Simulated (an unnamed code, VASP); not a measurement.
# ScTa3F: VASP beside the unnamed code

```
Sc Ta F
1.0
     2.23419   -3.60228    0.00000
     2.23419    3.60228    0.00000
     0.00000    0.00000    5.83932
Sc Ta F
1 3 1
Direct
  0.50000 0.50000 0.00000
  0.20671 0.20671 0.50000
  0.79329 0.79329 0.50000
  0.00000 0.00000 0.00000
  0.50000 0.50000 0.50000
```

Alike in both runs: task single point; functional PBE; k mesh 4 × 4 × 4; occupations gaussian, width 0.1 eV; no spin polarisation.

|  | VASP | unnamed code |
| --- | --- | --- |
| version | VASP 6.6.1 | unnamed code |
| potentials or method | VASP PAW PBE potentials, release 64 (Sc_sv, Ta_pv, F) | scalar-relativistic, plane waves, PAW |
| plane-wave cutoff (eV) | 520 | 420 |
| valence electrons in the cell | 51 | 57 |

|  | VASP | unnamed code | unnamed code less VASP |
| --- | --- | --- | --- |
| gap on the k mesh at the Fermi level (eV) | none | none | - |
| rms of the force components (eV/Å) | 28.691 | 21.451 | -7.2401 |

Atom by atom the forces differ by 7.240 eV/Å (rms over components). A gap of «none» marks a metal or a gap that the smearing closes. VASP's potentials hold 51 valence electrons a cell and the unnamed code's 57, so a difference there can come from the potentials and not from the codes.

The k mesh is coarse, so the values compare programs but aren't converged. Neither program's run includes spin-orbit coupling.

Time and hardware:

|  | VASP | unnamed code |
| --- | --- | --- |
| wall time | not given | 9.9 s |
| run on | 1 core | 1 thread |
| processor | virtual AMD Turin | Intel Xeon at 2.5 GHz (Skylake/Cascade Lake) |
| launch command | `mpirun -np 1 vasp_std > vasp.out` | `dft run input.yaml --threads 1 --pin off --max-ram 2560MiB --backend cpu --events-out ev --progress --plain --runs-dir out` |

Each time is that of a single run on a shared host, so it is rough. A time includes anything else that the run computed. The unnamed code was a development build. These times show the scale of the cost.
